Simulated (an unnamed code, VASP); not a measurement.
# One calculation of Cs2W3SeO12, two programs

```
Cs W Se O
1.0
     7.36013    0.00000    0.00000
    -3.68006    6.37406    0.00000
     0.00000    0.00000   13.16243
Cs W Se O
4 6 2 24
Cartesian
  3.6801 2.1247 2.9128
  0.0000 4.2494 1.2456
  0.0000 4.2494 9.4940
  3.6801 2.1247 7.8268
  3.5446 4.2170 11.7747
  -1.8797 5.1782 5.1935
  0.1354 2.1571 5.1935
  1.7443 5.4128 5.1935
  5.5598 1.1958 11.7747
  1.9358 0.9613 11.7747
  0.0000 0.0000 8.9092
  0.0000 0.0000 2.3280
  5.9904 0.8065 9.6308
  2.2968 5.5911 3.0496
  0.0136 1.5895 3.0496
  3.6665 4.7846 9.6308
  1.3833 0.7830 9.6308
  -2.3104 5.5676 3.0496
  5.0110 2.9259 11.2540
  -0.0284 5.8026 4.6728
  1.3593 3.4974 4.6728
  2.3207 2.8767 11.2540
  3.7085 0.5715 11.2540
  -1.3309 3.4482 4.6728
  3.6515 4.7955 5.2915
  -2.3273 5.5600 11.8728
  2.2987 5.6096 11.8728
  1.3814 0.7645 5.2915
  6.0074 0.8141 5.2915
  0.0286 1.5786 11.8728
  -1.5250 5.0780 6.9065
  2.1999 1.2183 0.3253
  3.6352 3.8597 0.3253
  0.0449 2.5143 6.9065
  1.4801 5.1558 6.9065
  5.2051 1.2961 0.3253
```

Alike in both runs: task electric field gradients; functional PBE; k mesh 4 × 4 × 2; occupations fermi-dirac, width 0.02 eV; no spin polarisation.

|  | VASP | unnamed code |
| --- | --- | --- |
| version | VASP 6.6.1 | unnamed code |
| potentials or method | VASP PAW PBE potentials, release 64 (Cs_sv, W_sv, Se, O) | plane-wave PAW, scalar-relativistic |
| plane-wave cutoff (eV) | 520 | 420 |
| valence electrons in the cell | 276 | 296 |

|  | VASP | unnamed code | unnamed code less VASP |
| --- | --- | --- | --- |
| gap on the k mesh at the Fermi level (eV) | 2.76 | 2.76 | 0.000 |
| pressure (GPa) | -0.4 | -1.5 | -1.11 |
| traceless stress, the component that is largest in VASP (GPa) | -0.05 | -0.25 | -0.201 |
| rms of the force components (eV/Å) | 0.031 | 0.176 | +0.1446 |
| size of Vzz on the site where it differs most (V/Å²) | 336.5 | 347.4 | +10.90 |

Atom by atom the forces differ by 0.165 eV/Å (rms over components). One of these differences is far larger than is usual between the two programs; its cause wasn't traced. With one functional, cell and mesh, what is left measures potentials, basis and numerics. VASP's potentials hold 276 valence electrons a cell and the unnamed code's 296, so a difference there can come from the potentials and not from the codes.

Spin-orbit coupling is off throughout.

Time and hardware:

|  | VASP | unnamed code |
| --- | --- | --- |
| wall time | not given | 140 s |
| run on | 1 MPI rank | 1 thread |
| processor | Intel Xeon 8481C | Arm Neoverse V2 |
| GPUs | 1 NVIDIA H100 GPU | none |
| launch command | `mpirun -np 1 vasp_std > vasp.out` | `dft run input.yaml --threads 1 --pin off --max-ram 3072MiB --backend cpu --events-out ev --progress --plain --runs-dir out` |

Each time is that of a single run on a shared host, so it is rough. A run may also have computed things that aren't shown. The unnamed code was a development build.
